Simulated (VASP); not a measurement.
# InAs: single point with LDA

InAs:

```
In As
1.0
     0.00000    3.01323    3.01323
     3.01323    0.00000    3.01323
     3.01323    3.01323    0.00000
In As
1 1
Direct
  0.25000 0.25000 0.25000
  0.00000 0.00000 0.00000
```

```
Program             : VASP 6.6.1
Task                : single point
Functional          : LDA
Potentials or basis : VASP PAW LDA potentials, release 64 (In_d, As)
Cutoff              : 520 eV
k mesh              : 12 × 12 × 12
Occupations         : fermi-dirac, width 0.15 eV
Spin                : no spin polarisation
```

```
Pressure               : 0.1 GPa
Band gap on the k mesh : zero (filled and empty bands touch)
```

Levels at points of the mesh, in eV from the Fermi level:
```tsv
k point	band 7	band 8	band 9	band 10	band 11	band 12
(0.00, 0.00, 0.00)	-0.71	-0.37	-0.37	-0.37	3.46	3.46
(0.50, 0.00, 0.00)	-6.26	-1.38	-1.38	0.46	4.25	4.25
(0.50, 0.50, 0.00)	-6.33	-2.75	-2.75	1.04	1.59	8.70
```

Run time: 40 s on 1 thread of Intel(R) Xeon(R) Platinum 8124M CPU @ 3.00GHz (Skylake/Cascade Lake), on a shared host, peak memory 0.19 GiB.

Caveat: semilocal functionals underestimate gaps, and a narrow one can read as zero; spin-orbit coupling is left out, which moves the levels of the heavy elements.
